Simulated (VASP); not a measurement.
Here is a VASP 6.6.1 calculation.

The input INCAR:

```
PREC = Accurate
ENCUT = 600
EDIFF = 1E-6
ISMEAR = -1
SIGMA = 0.1
LREAL = F
LASPH = T
NELM = 200
ALGO = Normal
ISIF = 2
LWAVE = F
LCHARG = F
ISPIN = 2
MAGMOM = 0.375 0.15
LORBIT = 11
LMAXMIX = 4
GGA = CA
NBANDS = 21
GGA_COMPAT = F
```

KPOINTS

```
Automatic mesh
0
Gamma
  11 11 8
```

File POSCAR:

```
NiPt
1.0
    2.3594328455      0.0000000000      0.0000000000
    0.0000000000      2.3594328455      0.0000000000
    0.0000000000      0.0000000000      3.1154956867
Ni Pt
1 1
Direct
    0.5000000000      0.5000000000      0.5000000000
    0.0000000000      0.0000000000      0.0000000000
```

Potentials or basis: VASP PAW LDA potentials, release 64 (Ni, Pt).

Launch:

```bash
$ cat potpaw_LDA.64/Ni/POTCAR potpaw_LDA.64/Pt/POTCAR > POTCAR
$ mpirun -np 1 vasp_std > vasp.out
```

(1) Predict the band gap on the k mesh.

(2) What does it give for the net moment?

(3) What does it give for the pressure?

Answers

(1) zero (filled and empty bands overlap).

(2) 0.00 μB per cell.

(3) 253.9 GPa.

Caveat: the stress differs along the axes, from 240 to 261 GPa; spin-orbit coupling is left out, which moves the levels of the heavy elements.

Time and hardware: the LDA single point behind this (2 atoms in its input) took 84 s on one MPI rank of Intel Xeon (Emerald Rapids). The host was shared with other jobs, which can slow a run.
